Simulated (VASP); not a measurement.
Wanted: the native input for a VASP 6.6.1 run.

```yaml
Task: single point
Functional: PBEsol
Potentials_or_basis: VASP PAW PBE potentials, release 64 (Ga_d, P)
Cutoff: 500 eV
k_mesh: 4 × 4 × 4
Occupations: gaussian, width 0.01 eV
Spin: no spin polarisation
Dipole_correction: no
Further_INCAR_settings: ALGO = Normal; EDIFF = 1e-06; NBANDS = 16
```

The structure of GaP (gw) lies in POSCAR:

```
GaP
1.0
    0.0213735703      2.7134061777      2.6920326074
    2.7134061777      0.0213735703      2.6920326074
    2.7347797480      2.7347797480      0.0000000000
Ga P
1 1
Direct
    0.0011817823      0.0011817823     -0.0011817823
    0.2488182177      0.2488182177      0.2511817823
```

These files were run (other wordings do the same):

INCAR

```
ALGO = Normal
EDIFF = 1E-6
ENCUT = 500
GGA = PS
GGA_COMPAT = F
ISIF = 2
ISMEAR = 0
LASPH = T
LCHARG = T
LELF = T
LREAL = F
LVHAR = T
LWAVE = F
NBANDS = 16
NELM = 120
PREC = Accurate
SIGMA = 0.01
```

KPOINTS

```
k-points
0
Gamma
  4 4 4
```

Potentials or basis: VASP PAW PBE potentials, release 64 (Ga_d, P).

Run with:

```console
$ cat potpaw_PBE.64/Ga_d/POTCAR potpaw_PBE.64/P/POTCAR > POTCAR
$ mpirun -np 1 vasp_std > vasp.out
```

It gave:

* Pressure: 1.6 GPa
* Largest force: 0.008 eV/Å
* Band gap on the k mesh: 1.29 eV, indirect (least direct gap 1.85 eV)

Caveat: the k points lie up to 0.51 Å⁻¹ apart; the PAW data sets were made with another functional, which shifts forces and pressure a little.

Wall time 9.4 s on 1 thread of Intel(R) Xeon(R) Platinum 8488C (Sapphire Rapids), with other jobs on the host, peak memory 0.15 GiB.
